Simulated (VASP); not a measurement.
# Ca3ZrN3 (P4/mmm) in VASP: single point with PBE

Aim: the single point of Ca3ZrN3 with PBE.

Program: VASP 6.6.1. These are calculated values, not measurements. Logs are shortened: lines on timing, memory, paths and dates and some standing lists are left out, and cuts for length are marked.

## Step 1: The cell of the first run

Symmetry: P4/mmm, No. 123, tetragonal system. Conventional cell: a = 5.287 Å, b = 5.287 Å, c = 4.468 Å, α = 90.00°, β = 90.00°, γ = 90.00°. Ca (site symmetry mmm) has 2 N at 2.23 Å and 2 Ca at 2.64 Å within 3.0 Å. Within 3.0 Å of Ca (site symmetry 4/mmm) lie 2 N at 2.23 Å and 4 Ca at 2.64 Å. Within 3.5 Å of Zr (site symmetry 4/mmm) lie 4 N at 2.64 Å and 8 Ca at 3.46 Å. Within 3.0 Å of N (site symmetry mmm) lie 2 Ca at 2.23 Å and 2 Zr at 2.64 Å and 2 N at 2.64 Å. N (site symmetry 4/mmm) has 2 Ca at 2.23 Å and 4 N at 2.64 Å within 3.0 Å.

The cell was generated, and may not be a known phase.

## Step 2: Single point, PBE

Contents of INCAR:

```
ALGO = Normal
EDIFF = 1E-6
ENCUT = 600
GGA = PE
GGA_COMPAT = F
ISIF = 2
ISMEAR = 0
LASPH = T
LCHARG = F
LREAL = F
LWAVE = F
NBANDS = 38
NELM = 120
PREC = Accurate
SIGMA = 0.15
```

Contents of KPOINTS:

```
k-points
0
Gamma
  2 2 3
```

Contents of POSCAR:

```
Ca3ZrN3
1.0
    5.2870079278      0.0000000000      0.0000000000
    0.0000000000      5.2870079278      0.0000000000
    0.0000000000      0.0000000000      4.4675424244
Ca Zr N
3 1 3
Direct
    0.0000000000      0.5000000000      0.5000000000
    0.5000000000      0.0000000000      0.5000000000
    0.0000000000      0.0000000000      0.5000000000
    0.5000000000      0.5000000000      0.0000000000
    0.0000000000      0.5000000000      0.0000000000
    0.5000000000      0.0000000000      0.0000000000
    0.0000000000      0.0000000000      0.0000000000
```

Potentials or basis: VASP PAW PBE potentials, release 64 (Ca_sv, Zr_sv, N).

Started as:

```sh
cat potpaw_PBE.64/Ca_sv/POTCAR potpaw_PBE.64/Zr_sv/POTCAR potpaw_PBE.64/N/POTCAR > POTCAR
mpirun -np 1 vasp_std > vasp.out
```

OUTCAR:

```text
EDIFF = 1E-6
   ENCUT = 600
   GGA = PE
   ISIF = 2
   ISMEAR = 0
   LASPH = T
   LREAL = F
   NELM = 120
   PREC = Accurate

 ion  position               nearest neighbor table
   1  0.000  0.500  0.500-   5 2.23   5 2.23   3 2.64   3 2.64   4 3.46   4 3.46   4 3.46   4 3.46

   2  0.500  0.000  0.500-   6 2.23   6 2.23   3 2.64   3 2.64   4 3.46   4 3.46   4 3.46   4 3.46

   3  0.000  0.000  0.500-   7 2.23   7 2.23   1 2.64   2 2.64   1 2.64   2 2.64
   4  0.500  0.500  0.000-   5 2.64   6 2.64   6 2.64   5 2.64   1 3.46   2 3.46   2 3.46   1 3.46
                             2 3.46   1 3.46   2 3.46   1 3.46
   5  0.000  0.500  0.000-   1 2.23   1 2.23   4 2.64   4 2.64
   6  0.500  0.000  0.000-   2 2.23   2 2.23   4 2.64   4 2.64
   7  0.000  0.000  0.000-   3 2.23   3 2.23

  LATTYP: Found a simple tetragonal cell.
 ALAT       =     5.2870079278
 C/A-ratio  =     0.8450039201

  Lattice vectors:

 A1 = (   5.2870079278,   0.0000000000,   0.0000000000)
 A2 = (   0.0000000000,   5.2870079278,   0.0000000000)
 A3 = (   0.0000000000,   0.0000000000,   4.4675424244)

Analysis of symmetry for initial positions (statically):
=====================================================================
 Subroutine PRICEL returns:
 Original cell was already a primitive cell.

 Routine SETGRP: Setting up the symmetry group for a
 simple tetragonal supercell.

 Subroutine GETGRP returns: Found 16 space group operations
 (whereof 16 operations were pure point group operations)
 out of a pool of 16 trial point group operations.

The static configuration has the point symmetry D_4h.

Analysis of symmetry for dynamics (positions and initial velocities):
=====================================================================
 Subroutine PRICEL returns:
 Original cell was already a primitive cell.

 Routine SETGRP: Setting up the symmetry group for a
 simple tetragonal supercell.

 Subroutine GETGRP returns: Found 16 space group operations
 (whereof 16 operations were pure point group operations)
 out of a pool of 16 trial point group operations.

The dynamic configuration has the point symmetry D_4h.

 Subroutine INISYM returns: Found 16 space group operations
 (whereof 16 operations are pure point group operations),
 and found     1 'primitive' translations

----------------------------------------------------------------------------------------

                                     Primitive cell

  volume of cell :     124.8788

  direct lattice vectors                    reciprocal lattice vectors
     5.287007928  0.000000000  0.000000000     0.189142898  0.000000000  0.000000000
     0.000000000  5.287007928  0.000000000     0.000000000  0.189142898  0.000000000
     0.000000000  0.000000000  4.467542424     0.000000000  0.000000000  0.223836710

  length of vectors
     5.287007928  5.287007928  4.467542424     0.189142898  0.189142898  0.223836710

  position of ions in fractional coordinates (direct lattice)
     0.000000000  0.500000000  0.500000000
     0.500000000  0.000000000  0.500000000
     0.000000000  0.000000000  0.500000000
     0.500000000  0.500000000  0.000000000
     0.000000000  0.500000000  0.000000000
     0.500000000  0.000000000  0.000000000
     0.000000000  0.000000000  0.000000000

  ion indices of the primitive-cell ions
   primitive index   ion index
                 1           1
                 2           2
                 3           3
                 4           4
                 5           5
                 6           6
                 7           7

----------------------------------------------------------------------------------------

 KPOINTS: k-points

Automatic generation of k-mesh.
 Grid dimensions read from file:
 generate k-points for:    2    2    3

 Generating k-lattice:

  Cartesian coordinates                     Fractional coordinates (reciprocal lattice)
     0.094571449  0.000000000  0.000000000     0.500000000  0.000000000  0.000000000
     0.000000000  0.094571449  0.000000000     0.000000000  0.500000000  0.000000000
     0.000000000  0.000000000  0.074612237     0.000000000  0.000000000  0.333333333

  Length of vectors
     0.094571449  0.094571449  0.074612237

  Shift w.r.t. Gamma in fractional coordinates (k-lattice)
     0.000000000  0.000000000  0.000000000

 Subroutine IBZKPT returns following result:
 ===========================================

 Found      6 irreducible k-points:

 Following reciprocal coordinates:
            Coordinates               Weight
  0.000000  0.000000  0.000000      1.000000
  0.500000  0.000000  0.000000      2.000000
  0.500000  0.500000  0.000000      1.000000
  0.000000  0.000000  0.333333      2.000000
  0.500000  0.000000  0.333333      4.000000
  0.500000  0.500000  0.333333      2.000000
   k-points           NKPTS =      6   k-points in BZ     NKDIM =      6   number of bands    NBANDS=     38
   number of dos      NEDOS =    301   number of ions     NIONS =      7
   total plane-waves  NPLWV =  63504
   dimension x,y,z NGX =    42 NGY =   42 NGZ =   36
   dimension x,y,z NGXF=    84 NGYF=   84 NGZF=   72
   ions per type =               3   1   3
   NGX,Y,Z   is equivalent  to a cutoff of  13.21, 13.21, 13.40 a.u.
   NGXF,Y,Z  is equivalent  to a cutoff of  26.41, 26.41, 26.79 a.u.
 SYSTEM =  unknown system
   PREC   = accura    normal or accurate (medium, high low for compatibility)
   ISTART =      0    job   : 0-new  1-cont  2-samecut
   ICHARG =      2    charge: 1-file 2-atom 10-const
   ISPIN  =      1    spin polarized calculation?
   LNONCOLLINEAR =      F non collinear calculations
   LSORBIT =      F    spin-orbit coupling
   LASPH  =      T    aspherical Exc in radial PAW
   ENCUT  =  600.0 eV  44.10 Ry    6.64 a.u.  10.56 10.56  8.92*2*pi/ulx,y,z
   NELM   =    120;   NELMIN=  2; NELMDL= -5     # of ELM steps
   EDIFF  = 0.1E-05   stopping-criterion for ELM
   LREAL  =      F    real-space projection
   EDIFFG = 0.1E-04   stopping-criterion for IOM
   NSW    =      0    number of steps for IOM
   IBRION =     -1    ionic relax: 0-MD 1-quasi-New 2-CG
   NFREE  =      0    steps in history (QN), initial steepest desc. (CG)
   ISIF   =      2    stress and relaxation
   ISYM   =      2    0-nonsym 1-usesym 2-fastsym
   POTIM  = 0.5000    time-step for ionic-motion
   TEBEG  =    0.0;   TEEND  =   0.0 temperature during run
   PSTRESS=    0.0 pullay stress
   NELECT =      57.0000    total number of electrons
   NUPDOWN=      -1.0000    fix difference up-down
   EMIN   =  10.00;   EMAX   =-10.00  energy-range for DOS
   EFERMI =   0.00;   METHOD = LEGACY
   ISMEAR =     0;   SIGMA  =   0.15  broadening in eV -4-tet -1-fermi 0-gaus
   EFERMI_NEDOS =   21; number of points for ismear=-14 and -15
   IALGO  =     38    algorithm
   IMIX   =      4    mixing-type and parameters
     AMIX     =   0.40;   BMIX     =  1.00
     AMIX_MAG =   1.60;   BMIX_MAG =  1.00
  volume/ion in A,a.u.               =      17.84       120.39
  Fermi-wavevector in a.u.,A,eV,Ry     =   1.260483  2.381967 21.617165  1.588817
  Thomas-Fermi vector in A             =   2.393990
   LORBIT       =      0    0 simple, 1 ext, 2 COOP (PROOUT), +10 PAW based schemes
   GGA     = PE    functional components
   LHFCALC =     F    Hartree Fock is set to
   AEXX    =    0.0000 exact exchange contribution
   IVDW    =     0    specifies the selected vdW correction
   LEPSILON=     F    determine dielectric tensor
   LRPA    =     F    only Hartree local field effects (RPA)
 non-spin polarized calculation
 Gauss-broadening in eV      SIGMA  =   0.15
  energy-cutoff  :      600.00
  volume of cell :      124.88
 maximum number of plane-waves:      4190
   NGX = 21   NGY = 21   NGZ = 17

 number of electron      56.9999999 magnetization

 Free energy of the ion-electron system (eV)
  ---------------------------------------------------
  ext. energy  EPLUGINS =         0.00000000
  ---------------------------------------------------
  free energy    TOTEN  =       -32.53485281 eV

  energy without entropy =      -32.48947886  energy(sigma->0) =      -32.51216584

 E-fermi :   4.3535     XC(G=0): -10.0910

 val. band max:        4.3373414764   @ k =   0.5000   0.0000   0.0000
 cond. band min:       4.4347936768   @ k =   0.0000   0.0000   0.0000
 fundamental gap:      0.0974522004
 Fermi energy:         4.3534612853

 k-point     1 :       0.0000    0.0000    0.0000
  band No.  band energies     occupation
      1     -45.7188      2.00000
      2     -36.5288      2.00000
      3     -35.7808      2.00000
      4     -35.6927      2.00000
      5     -23.6310      2.00000
      6     -23.6310      2.00000
[... 30 lines left out ...]
     37       6.6042      0.00000
     38       6.6042      0.00000

 k-point     2 :       0.5000    0.0000    0.0000
  band No.  band energies     occupation
      1     -45.7187      2.00000
      2     -36.4843      2.00000
      3     -35.7943      2.00000
      4     -35.7340      2.00000
      5     -23.6337      2.00000
      6     -23.6307      2.00000
[... 30 lines left out ...]
     37       6.8476      0.00000
     38       7.3173      0.00000

 k-point     3 :       0.5000    0.5000    0.0000
  band No.  band energies     occupation
      1     -45.7187      2.00000
      2     -36.4341      2.00000
      3     -35.7944      2.00000
      4     -35.7944      2.00000
      5     -23.6335      2.00000
      6     -23.6335      2.00000
[... 30 lines left out ...]
     37       7.9003      0.00000
     38       8.0322      0.00000

 k-point     4 :       0.0000    0.0000    0.3333
  band No.  band energies     occupation
      1     -45.7185      2.00000
      2     -36.5275      2.00000
      3     -35.7794      2.00000
      4     -35.6917      2.00000
      5     -23.6292      2.00000
      6     -23.6292      2.00000
[... 30 lines left out ...]
     37       6.7691      0.00000
     38       7.8432      0.00000

 k-point     5 :       0.5000    0.0000    0.3333
  band No.  band energies     occupation
      1     -45.7184      2.00000
      2     -36.4830      2.00000
      3     -35.7930      2.00000
      4     -35.7327      2.00000
      5     -23.6348      2.00000
      6     -23.6290      2.00000
[... 30 lines left out ...]
     37       7.0526      0.00000
     38       7.8143      0.00000

 k-point     6 :       0.5000    0.5000    0.3333
  band No.  band energies     occupation
      1     -45.7184      2.00000
      2     -36.4329      2.00000
      3     -35.7929      2.00000
      4     -35.7929      2.00000
      5     -23.6346      2.00000
      6     -23.6346      2.00000
[... 30 lines left out ...]
     37       8.1569      0.00000
     38       8.1941      0.00000

------------------------ aborting loop because EDIFF is reached ----------------------------------------

  FORCE on cell =-STRESS in cart. coord.  units (eV):
  Direction    XX          YY          ZZ          XY          YZ          ZX
  --------------------------------------------------------------------------------------
  -------------------------------------------------------------------------------------
  Total        0.0856896      0.0856896      0.5695631      0.0000000      0.0000000     -0.0000000
  in kB        1.0993863      1.0993863      7.3074163      0.0000000      0.0000000     -0.0000000
  external PRESSURE =       3.1687296 kB  Pullay stress =       0.0000000 kB

 VOLUME and BASIS-vectors are now :
 -----------------------------------------------------------------------------
  energy-cutoff  :      600.00
  volume of cell :      124.88
      direct lattice vectors                 reciprocal lattice vectors
     5.287007928  0.000000000  0.000000000     0.189142898  0.000000000  0.000000000
     0.000000000  5.287007928  0.000000000     0.000000000  0.189142898  0.000000000
     0.000000000  0.000000000  4.467542424     0.000000000  0.000000000  0.223836710

 POSITION                                       TOTAL-FORCE (eV/Angst)
 -----------------------------------------------------------------------------------
      0.00000      2.64350      2.23377         0.000000      0.000000      0.000000
      2.64350      0.00000      2.23377         0.000000      0.000000      0.000000
      0.00000      0.00000      2.23377         0.000000      0.000000      0.000000
      2.64350      2.64350      0.00000         0.000000      0.000000      0.000000
      0.00000      2.64350      0.00000         0.000000      0.000000      0.000000
      2.64350      0.00000      0.00000         0.000000      0.000000      0.000000
      0.00000      0.00000      0.00000         0.000000      0.000000      0.000000
 -----------------------------------------------------------------------------------
    total drift:                                0.000000     -0.000000     -0.000000

  FREE ENERGIE OF THE ION-ELECTRON SYSTEM (eV)
  ---------------------------------------------------
  free  energy   TOTEN  =       -32.5348528139 eV

  energy  without entropy=      -32.4894788611  energy(sigma->0) =      -32.51216584
```

It took 62 s on 1 thread of Intel Xeon (Emerald Rapids), shared host; peak memory 0.26 GiB.

What came out:

```
Free energy            : -32.5349 eV
Pressure               : 0.3 GPa
Band gap on the k mesh : zero (an odd number of electrons rules out a gap without spin polarisation)
```

Caveat: the k points lie up to 0.59 Å⁻¹ apart, too coarse for converged energies and pressures of a metal; an odd number of electrons without spin polarisation forces a metal; a magnetic or distorted state may lie lower.

The gap in the log of VASP goes by the Fermi energy; the results here count the filled bands.